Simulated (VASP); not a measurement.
# MoS2 in VASP: single point with r2SCAN+rVV10

Aim: the single point of MoS2 with r2SCAN+rVV10.

All numbers are computed with VASP 6.6.1; they aren't measurements. Logs are shortened: lines on timing, memory, paths and dates and some standing lists are left out, and cuts for length are marked.

## (1) The cell of the first run

The cell holds a slab with vacuum, 3 atoms: a = 3.205 Å, b = 3.205 Å, c = 24.520 Å, α = 90.00°, β = 90.00°, γ = 120.00°.

## (2) Single point, r2SCAN+rVV10

The input, POSCAR:

```
MoS2
1.0
    3.2045863699      0.0000000000      0.0000000000
   -1.6022931850      2.7752532050      0.0000000000
    0.0000000000      0.0000000000     24.5200000000
S Mo
2 1
Direct
    0.6666666667      0.3333333333      0.3088992519
    0.6666666667      0.3333333333      0.4349726478
    0.3333333333      0.6666666667      0.3719232620
```

The input, INCAR.step1:

```
PREC = Accurate
ENCUT = 440
ISMEAR = 0
SIGMA = 0.04
LREAL = False
LASPH = True
NELM = 120
LDIPOL = True
IDIPOL = 3
DIPOL = 0.5 0.5 0.372
NBANDS = 20
GGA = PE
ALGO = Normal
EDIFF = 1E-5
LWAVE = True
LCHARG = False
GGA_COMPAT = False
NELMDL = -8
```

The input, INCAR.step2:

```
PREC = Accurate
ENCUT = 440
EDIFF = 1E-6
ISMEAR = 0
SIGMA = 0.04
LREAL = False
LASPH = True
NELM = 120
ALGO = Normal
ISIF = 2
LWAVE = False
LCHARG = False
LDIPOL = True
IDIPOL = 3
DIPOL = 0.5 0.5 0.372
METAGGA = R2SCAN
LMIXTAU = True
LUSE_VDW = True
IVDW_NL = 2
BPARAM = 11.95
CPARAM = 0.0093
NBANDS = 20
ISTART = 1
GGA_COMPAT = False
```

The input, KPOINTS:

```
Automatic mesh
0
Gamma
  12 12 1
```

Potentials or basis: VASP PAW PBE potentials, release 64 (S, Mo_sv).

Started as:

```sh
> cat potpaw_PBE.64/S/POTCAR potpaw_PBE.64/Mo_sv/POTCAR > POTCAR
> cp INCAR.step1 INCAR
> mpirun -np 1 vasp_std > vasp.out
> cp INCAR.step2 INCAR
> mpirun -np 1 vasp_std > vasp.out
```

OUTCAR:

```text
PREC = Accurate
   ENCUT = 440
   EDIFF = 1E-6
   ISMEAR = 0
   LREAL = False
   LASPH = True
   NELM = 120
   ISIF = 2
   METAGGA = R2SCAN
   IVDW_NL = 2
   BPARAM = 11.95
   ISTART = 1

 ion  position               nearest neighbor table
   1  0.667  0.333  0.309-   3 2.41   3 2.41   3 2.41
   2  0.667  0.333  0.435-   3 2.41   3 2.41   3 2.41
   3  0.333  0.667  0.372-   1 2.41   1 2.41   1 2.41   2 2.41   2 2.41   2 2.41

  LATTYP: Found a hexagonal cell.
 ALAT       =     3.2045863699
 C/A-ratio  =     7.6515335116

  Lattice vectors:

 A1 = (   3.2045863699,   0.0000000000,   0.0000000000)
 A2 = (  -1.6022931850,   2.7752532050,   0.0000000000)
 A3 = (   0.0000000000,   0.0000000000,  24.5200000000)

Analysis of symmetry for initial positions (statically):
=====================================================================
 Subroutine PRICEL returns:
 Original cell was already a primitive cell.

 Routine SETGRP: Setting up the symmetry group for a
 hexagonal supercell.

 Subroutine GETGRP returns: Found  6 space group operations
 (whereof  6 operations were pure point group operations)
 out of a pool of 24 trial point group operations.

The static configuration has the point symmetry C_3v.

Analysis of symmetry for dynamics (positions and initial velocities):
=====================================================================
 Subroutine PRICEL returns:
 Original cell was already a primitive cell.

 Routine SETGRP: Setting up the symmetry group for a
 hexagonal supercell.

 Subroutine GETGRP returns: Found  6 space group operations
 (whereof  6 operations were pure point group operations)
 out of a pool of 24 trial point group operations.

The dynamic configuration has the point symmetry C_3v.

 Subroutine INISYM returns: Found  6 space group operations
 (whereof  6 operations are pure point group operations),
 and found     1 'primitive' translations

----------------------------------------------------------------------------------------

                                     Primitive cell

  volume of cell :     218.0696

  direct lattice vectors                    reciprocal lattice vectors
     3.204586370  0.000000000  0.000000000     0.312052753  0.180163741  0.000000000
    -1.602293185  2.775253205  0.000000000     0.000000000  0.360327482  0.000000000
     0.000000000  0.000000000 24.520000000     0.000000000  0.000000000  0.040783034

  length of vectors
     3.204586370  3.204586370 24.520000000     0.360327482  0.360327482  0.040783034

  position of ions in fractional coordinates (direct lattice)
     0.666666667  0.333333333  0.308899252
     0.666666667  0.333333333  0.434972648
     0.333333333  0.666666667  0.371923262

  ion indices of the primitive-cell ions
   primitive index   ion index
                 1           1
                 2           2
                 3           3

----------------------------------------------------------------------------------------

 KPOINTS: Automatic mesh

Automatic generation of k-mesh.
 Grid dimensions read from file:
 generate k-points for:   12   12    1

 Generating k-lattice:

  Cartesian coordinates                     Fractional coordinates (reciprocal lattice)
     0.026004396  0.015013645  0.000000000     0.083333333  0.000000000  0.000000000
     0.000000000  0.030027290  0.000000000     0.000000000  0.083333333  0.000000000
     0.000000000  0.000000000  0.040783034     0.000000000  0.000000000  1.000000000

  Length of vectors
     0.030027290  0.030027290  0.040783034

  Shift w.r.t. Gamma in fractional coordinates (k-lattice)
     0.000000000  0.000000000  0.000000000

 Subroutine IBZKPT returns following result:
 ===========================================

 Found     19 irreducible k-points:

 Following reciprocal coordinates:
            Coordinates               Weight
  0.000000  0.000000  0.000000      1.000000
  0.083333  0.000000  0.000000      6.000000
  0.166667  0.000000  0.000000      6.000000
  0.250000  0.000000  0.000000      6.000000
  0.333333  0.000000  0.000000      6.000000
  0.416667  0.000000  0.000000      6.000000
[... 11 lines left out ...]
  0.333333  0.250000  0.000000     12.000000
  0.333333  0.333333  0.000000      2.000000
   k-points           NKPTS =     19   k-points in BZ     NKDIM =     19   number of bands    NBANDS=     20
   number of dos      NEDOS =    301   number of ions     NIONS =      3
   total plane-waves  NPLWV =  96768
   dimension x,y,z NGX =    24 NGY =   24 NGZ =  168
   dimension x,y,z NGXF=    48 NGYF=   48 NGZF=  336
   ions per type =               2   1
   NGX,Y,Z   is equivalent  to a cutoff of  12.45, 12.45, 11.39 a.u.
   NGXF,Y,Z  is equivalent  to a cutoff of  24.90, 24.90, 22.78 a.u.
 SYSTEM =  unknown system
   PREC   = accura    normal or accurate (medium, high low for compatibility)
   ISTART =      1    job   : 0-new  1-cont  2-samecut
   ICHARG =      0    charge: 1-file 2-atom 10-const
   ISPIN  =      1    spin polarized calculation?
   LNONCOLLINEAR =      F non collinear calculations
   LSORBIT =      F    spin-orbit coupling
   LASPH  =      T    aspherical Exc in radial PAW
   ENCUT  =  440.0 eV  32.34 Ry    5.69 a.u.   5.48  5.48 41.94*2*pi/ulx,y,z
   NELM   =    120;   NELMIN=  2; NELMDL=  0     # of ELM steps
   EDIFF  = 0.1E-05   stopping-criterion for ELM
   LREAL  =      F    real-space projection
[... 7 lines left out ...]
   TEBEG  =    0.0;   TEEND  =   0.0 temperature during run
   PSTRESS=    0.0 pullay stress
   NELECT =      26.0000    total number of electrons
   NUPDOWN=      -1.0000    fix difference up-down
   EMIN   =  10.00;   EMAX   =-10.00  energy-range for DOS
   EFERMI =   0.00;   METHOD = LEGACY
   ISMEAR =     0;   SIGMA  =   0.04  broadening in eV -4-tet -1-fermi 0-gaus
   EFERMI_NEDOS =   21; number of points for ismear=-14 and -15
   IALGO  =     38    algorithm
   IMIX   =      4    mixing-type and parameters
     AMIX     =   0.40;   BMIX     =  1.00
     AMIX_MAG =   1.60;   BMIX_MAG =  1.00
  volume/ion in A,a.u.               =      72.69       490.54
  Fermi-wavevector in a.u.,A,eV,Ry     =   0.805751  1.522649  8.833377  0.649235
  Thomas-Fermi vector in A             =   1.914055
   LORBIT       =      0    0 simple, 1 ext, 2 COOP (PROOUT), +10 PAW based schemes
   METAGGA = R2SCAN    functional components
   LHFCALC =     F    Hartree Fock is set to
   AEXX    =    0.0000 exact exchange contribution
   IVDW_NL    =     2    kernel type
   BPARAM     =11.9500
   IVDW    =     0    specifies the selected vdW correction
   LEPSILON=     F    determine dielectric tensor
   LRPA    =     F    only Hartree local field effects (RPA)
 non-spin polarized calculation
 Gauss-broadening in eV      SIGMA  =   0.04
  energy-cutoff  :      440.00
  volume of cell :      218.07
 maximum number of plane-waves:      4643
 NGX is ok and might be reduce to    24
   NGX = 11   NGY = 11   NGZ = 83

 number of electron      25.9999995 magnetization

 dipolmoment           0.000000      0.000000     -0.000020 electrons x Angstroem

 Free energy of the ion-electron system (eV)
  ---------------------------------------------------
  ext. energy  EPLUGINS =         0.00000000
  ---------------------------------------------------
  free energy    TOTEN  =       -44.34176534 eV

  energy without entropy =      -44.34176534  energy(sigma->0) =      -44.34176534

 E-fermi :  -2.5112     XC(G=0):  -3.1317

 val. band max:       -2.8966806121   @ k =   0.0000   0.0000   0.0000
 cond. band min:      -1.3626263540   @ k =   0.3333   0.3333   0.0000
 fundamental gap:      1.5340542580
 Fermi energy:        -2.5112357176

 k-point     1 :       0.0000    0.0000    0.0000
  band No.  band energies     occupation
      1     -65.8393      2.00000
      2     -39.2395      2.00000
      3     -39.0553      2.00000
      4     -39.0553      2.00000
      5     -17.7492      2.00000
      6     -16.3336      2.00000
[... 12 lines left out ...]
     19       3.1561      0.00000
     20       3.4444      0.00000

 k-point     2 :       0.0833    0.0000    0.0000
  band No.  band energies     occupation
      1     -65.8367      2.00000
      2     -39.2344      2.00000
      3     -39.0810      2.00000
      4     -39.0611      2.00000
      5     -17.6451      2.00000
      6     -16.2938      2.00000
[... 12 lines left out ...]
     19       3.2905      0.00000
     20       3.6352      0.00000

 k-point     3 :       0.1667    0.0000    0.0000
  band No.  band energies     occupation
      1     -65.8298      2.00000
      2     -39.2203      2.00000
      3     -39.1508      2.00000
      4     -39.0770      2.00000
      5     -17.3499      2.00000
      6     -16.1813      2.00000
[... 12 lines left out ...]
     19       3.6859      0.00000
     20       4.0559      0.00000

 k-point     4 :       0.2500    0.0000    0.0000
  band No.  band energies     occupation
      1     -65.8203      2.00000
      2     -39.2450      2.00000
      3     -39.2009      2.00000
      4     -39.0986      2.00000
      5     -16.9151      2.00000
      6     -16.0171      2.00000
[... 12 lines left out ...]
     19       4.3146      0.00000
     20       4.6917      0.00000

 k-point     5 :       0.3333    0.0000    0.0000
  band No.  band energies     occupation
      1     -65.8107      2.00000
      2     -39.3379      2.00000
      3     -39.1816      2.00000
      4     -39.1202      2.00000
      5     -16.4317      2.00000
      6     -15.8383      2.00000
[... 12 lines left out ...]
     19       5.0476      0.00000
     20       5.3857      0.00000

 k-point     6 :       0.4167    0.0000    0.0000
  band No.  band energies     occupation
      1     -65.8038      2.00000
      2     -39.4050      2.00000
      3     -39.1673      2.00000
      4     -39.1359      2.00000
      5     -16.0342      2.00000
      6     -15.6961      2.00000
[... 12 lines left out ...]
     19       5.3546      0.00000
     20       5.5744      0.00000

 k-point     7 :       0.5000    0.0000    0.0000
  band No.  band energies     occupation
      1     -65.8012      2.00000
      2     -39.4293      2.00000
      3     -39.1621      2.00000
      4     -39.1416      2.00000
      5     -15.8764      2.00000
      6     -15.6413      2.00000
[... 12 lines left out ...]
     19       5.4358      0.00000
     20       5.8714      0.00000
[... 162 lines left out ...]
 k-point    15 :       0.3333    0.1667    0.0000
  band No.  band energies     occupation
      1     -65.8012      2.00000
      2     -39.3828      2.00000
      3     -39.1901      2.00000
      4     -39.1622      2.00000
      5     -15.8950      2.00000
      6     -15.6244      2.00000
[... 12 lines left out ...]
     19       6.1957      0.00000
     20       6.2241      0.00000

 k-point    16 :       0.4167    0.1667    0.0000
  band No.  band energies     occupation
      1     -65.7990      2.00000
      2     -39.3990      2.00000
      3     -39.2002      2.00000
      4     -39.1576      2.00000
      5     -15.7572      2.00000
      6     -15.5720      2.00000
[... 12 lines left out ...]
     19       6.6232      0.00000
     20       6.7226      0.00000

 k-point    17 :       0.2500    0.2500    0.0000
  band No.  band energies     occupation
      1     -65.8012      2.00000
      2     -39.3607      2.00000
      3     -39.2128      2.00000
      4     -39.1622      2.00000
      5     -15.9011      2.00000
      6     -15.6188      2.00000
[... 12 lines left out ...]
     19       5.8423      0.00000
     20       6.2475      0.00000

 k-point    18 :       0.3333    0.2500    0.0000
  band No.  band energies     occupation
      1     -65.7977      2.00000
      2     -39.3656      2.00000
      3     -39.2499      2.00000
      4     -39.1550      2.00000
      5     -15.6884      2.00000
      6     -15.5298      2.00000
[... 12 lines left out ...]
     19       5.6722      0.00000
     20       6.8797      0.00000

 k-point    19 :       0.3333    0.3333    0.0000
  band No.  band energies     occupation
      1     -65.7964      2.00000
      2     -39.3384      2.00000
      3     -39.2928      2.00000
      4     -39.1525      2.00000
      5     -15.6117      2.00000
      6     -15.4924      2.00000
[... 12 lines left out ...]
     19       5.1386      0.00000
     20       7.1929      0.00000

------------------------ aborting loop because EDIFF is reached ----------------------------------------

 vacuum level on the upper side and lower side of the slab       (xc-potential included)         0.103         0.105

  FORCE on cell =-STRESS in cart. coord.  units (eV):
  Direction    XX          YY          ZZ          XY          YZ          ZX
  --------------------------------------------------------------------------------------
  -------------------------------------------------------------------------------------
  Total       -0.9527250     -0.9527250     -0.0270478      0.0000000     -0.0000000     -0.0000000
  in kB       -6.9997590     -6.9997590     -0.1987226      0.0000000     -0.0000000     -0.0000000
  external PRESSURE =      -4.7327469 kB  Pullay stress =       0.0000000 kB

 VOLUME and BASIS-vectors are now :
 -----------------------------------------------------------------------------
  energy-cutoff  :      440.00
  volume of cell :      218.07
      direct lattice vectors                 reciprocal lattice vectors
     3.204586370  0.000000000  0.000000000     0.312052753  0.180163741  0.000000000
    -1.602293185  2.775253205  0.000000000     0.000000000  0.360327482  0.000000000
     0.000000000  0.000000000 24.520000000     0.000000000  0.000000000  0.040783034

 POSITION                                       TOTAL-FORCE (eV/Angst)
 -----------------------------------------------------------------------------------
      1.60229      0.92508      7.57421         0.000000     -0.000000     -0.014299
      1.60229      0.92508     10.66553        -0.000000     -0.000000      0.004792
     -0.00000      1.85017      9.11956         0.000000      0.000000      0.009507
 -----------------------------------------------------------------------------------
    total drift:                                0.000001     -0.000001     -0.000163

  FREE ENERGIE OF THE ION-ELECTRON SYSTEM (eV)
  ---------------------------------------------------
  free  energy   TOTEN  =       -44.3417653432 eV

  energy  without entropy=      -44.3417653432  energy(sigma->0) =      -44.34176534

 vacuum level on the upper side and lower side of the slab         3.272         3.274
```

Wall time 13 min (1 thread of Intel Xeon 8259CL, shared host); peak memory 0.7 GiB.

What came out:

| Item | Value |
| --- | --- |
| Free energy | -44.3418 eV |
| Largest force | 0.014 eV/Å |
| Band gap on the k mesh | 1.53 eV (least direct gap 1.70 eV) |

Forces in eV/Å, atoms in the order of the input:
```
S    0.000  0.000 -0.014
S    0.000  0.000  0.005
Mo   0.000  0.000  0.010
```

Levels at points of the mesh, in eV from the valence-band top:
```csv
k point,band 11,band 12,band 13,band 14,band 15,band 16
"(0.00, 0.00, 0.00)",-1.82,-1.82,0.00,2.77,2.77,3.05
"(0.50, 0.00, 0.00)",-2.04,-1.29,-0.75,2.18,2.71,4.06
```

Caveat: the PAW data sets were made with another functional, which shifts forces and pressure a little.
